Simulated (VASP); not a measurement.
Input of a VASP 6.6.1 run:

INCAR

```
SYSTEM = Sn
ALGO = Fast
EDIFF = 1E-8
ENCUT = 520
GGA = PE
IBRION = 8
ISIF = 2
ISMEAR = -1
LASPH = .TRUE.
LCHARG = .FALSE.
LREAL = .FALSE.
LWAVE = .FALSE.
NELM = 100
NSW = 1
PREC = Accurate
SIGMA = 0.15
```

Contents of KPOINTS:

```
k-points
0
G
  12 12 12
  0 0 0
```

File POSCAR:

```
Sn
1.0
    0.0000000000      3.2516290463      3.2516290463
    3.2516290463      0.0000000000      3.2516290463
    3.2516290463      3.2516290463      0.0000000000
Sn
2
Direct
    0.5000000000      0.5000000000      0.5000000000
    0.7500000000      0.7500000000      0.7500000000
```

Potentials or basis: VASP PAW PBE potentials, release 64 (Sn_d).

Run with:

```sh
$ cat potpaw_PBE.64/Sn_d/POTCAR > POTCAR
$ mpirun -np 1 vasp_std > vasp.out
```

**Question.** What does it give for the highest phonon frequency at Γ?

**Answer.** 190 cm⁻¹.

Phonon frequencies in cm⁻¹ (negative: imaginary):
| q point | frequencies |
| --- | --- |
| (0.000, 0.000, 0.000) | 0 0 0 190 190 190 |

Caveat: the cell stands under pressure or tension, which shifts response properties.

Run time: the PBE phonon run behind this took 6.8 min (wall time) on one MPI rank of AMD EPYC 9R45 (Zen 5). The host was shared with other jobs.
